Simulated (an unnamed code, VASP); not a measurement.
**One calculation of Co, two programs**

The input INCAR:

```
SYSTEM = Co
PREC     = Accurate       ! precision mode
ENCUT    = 520            ! plane-wave cutoff, eV
EDIFF    = 1E-7           ! SCF threshold, eV
ISMEAR   = -1             ! smearing method
SIGMA    = 0.05           ! smearing width, eV
LREAL    = .FALSE.        ! projectors in reciprocal space
LASPH    = .TRUE.         ! aspherical terms in the spheres
NELM     = 150            ! most SCF steps
ALGO     = Normal         ! electronic algorithm
ISIF     = 2              ! what is computed and relaxed
LWAVE    = .FALSE.        ! write WAVECAR
LCHARG   = .TRUE.         ! write CHGCAR
ISPIN    = 2              ! spin polarisation
MAGMOM   = 1.898          ! initial moments
LORBIT   = 11             ! projections on sites
LMAXMIX  = 4              ! l up to which the mixer works
GGA      = PE             ! functional
LELF     = .TRUE.         ! ELF
LVHAR    = .TRUE.       
NBANDS   = 14             ! bands
```

KPOINTS

```
regular mesh
0
G
  22 22 22
  0 0 0
```

The input POSCAR:

```
Co
1.0
    2.2759685861      0.0000000000      0.0000000000
    0.0000000000      2.2759685861      0.0000000000
    0.0000000000      0.0000000000      2.2759685861
Co
1
Direct
    0.0000000000      0.0000000000      0.0000000000
```

Input for the unnamed code:

```yaml
crystal:
  lattice:
    - [2.2759685861, 0.0, 0.0]
    - [0.0, 2.2759685861, 0.0]
    - [0.0, 0.0, 2.2759685861]
  atoms:
    - { symbol: Co, position: [0.0, 0.0, 0.0], spin: 1.898 }
hamiltonian:
  xc: pbe
  pseudopotentials:
    kind: paw
    paw:
      Co: "pseudopotentials/Co.paw"
basis:
  ecutwfc: 420
  fft_grid_basis: typed
kpoints:
  mp_grid: { grid: [22, 22, 22], shift: [0, 0, 0] }
magnetization:
  spin_polarized: true
scf:
  occupations: { method: fermi_dirac, width: 0.05 }
output:
  stress: true
```

Alike in both runs: task single point; functional PBE; k mesh 22 × 22 × 22; occupations fermi-dirac, width 0.05 eV; collinear spin.

|  | VASP | unnamed code |
| --- | --- | --- |
| version | VASP 6.6.1 | unnamed code |
| potentials or method | VASP PAW PBE potentials, release 64 (Co) | plane waves (420 eV) with PAW, scalar-relativistic |
| plane-wave cutoff (eV) | 520 | 420 |
| valence electrons in the cell | 9 | 17 |

```csv
,VASP,unnamed code,unnamed code less VASP
pressure (GPa),11.9,12.9,+1.08
net moment per atom (μB),1.70,1.71,+0.013
size of the moment on the site where the two differ most (μB),1.70,1.71,+0.018
```

Site moments also hang on the region over which each program counts them. With one functional, cell and mesh, what is left measures potentials, basis and numerics. VASP's potentials hold 9 valence electrons a cell and the unnamed code's 17, so a difference there can come from the potentials and not from the codes.
